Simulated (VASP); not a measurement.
Set up this calculation in VASP 6.6.1, as the native input.

```yaml
Task: single point
Functional: PBE
Potentials_or_basis: VASP PAW PBE potentials, release 64 (Sb, P)
Cutoff: 520 eV
k_mesh: 12 × 12 × 8
Occupations: gaussian, width 0.1 eV
Spin: no spin polarisation
Dipole_correction: no
Further_INCAR_settings: ALGO = Normal; EDIFF = 1e-06; NBANDS = 24
```

The structure of SbP5 lies in POSCAR:

```
SbP5
1.0
    4.9794023419      0.0000000000      0.0000000000
   -2.4897011709      4.3122889237      0.0000000000
    0.0000000000      0.0000000000      5.4481234830
Sb P
1 5
Direct
    0.0000000000      0.0000000000      0.0000000000
    0.7418422887      0.0000000000      0.5000000000
    0.2581577113      0.2581577113      0.5000000000
    0.0000000000      0.7418422887      0.5000000000
    0.6666666667      0.3333333333      0.0000000000
    0.3333333333      0.6666666667      0.0000000000
```

The cell was generated, and may not be a known phase.

These files were run (other wordings do the same):

INCAR

```
SYSTEM = SbP5
PREC = Accurate
ENCUT = 520
EDIFF = 1E-6
ISMEAR = 0
SIGMA = 0.1
LREAL = .False.
LASPH = .True.
NELM = 80
ALGO = Normal
ISIF = 2
LWAVE = .False.
LCHARG = .True.
GGA = PE
LELF = .True.
LVHAR = .True.
NBANDS = 24
```

KPOINTS

```
Automatic mesh
0
Gamma
  12 12 8
  0 0 0
```

Potentials or basis: VASP PAW PBE potentials, release 64 (Sb, P).

Run with:

```bash
$ cat potpaw_PBE.64/Sb/POTCAR potpaw_PBE.64/P/POTCAR > POTCAR
$ mpirun -np 1 vasp_std > vasp.out
```

It gave:

```
Pressure               : -0.2 GPa
Largest force          : 0.091 eV/Å
Band gap on the k mesh : zero (bands 15 and 16 overlap by 2.15 eV)
```

Caveat: spin-orbit coupling is left out, which moves the levels of the heavy elements.

Wall time 3.8 min on 1 thread of Intel(R) Xeon(R) Platinum 8375C CPU @ 2.90GHz (Ice Lake) (shared host), peak memory 0.38 GiB.
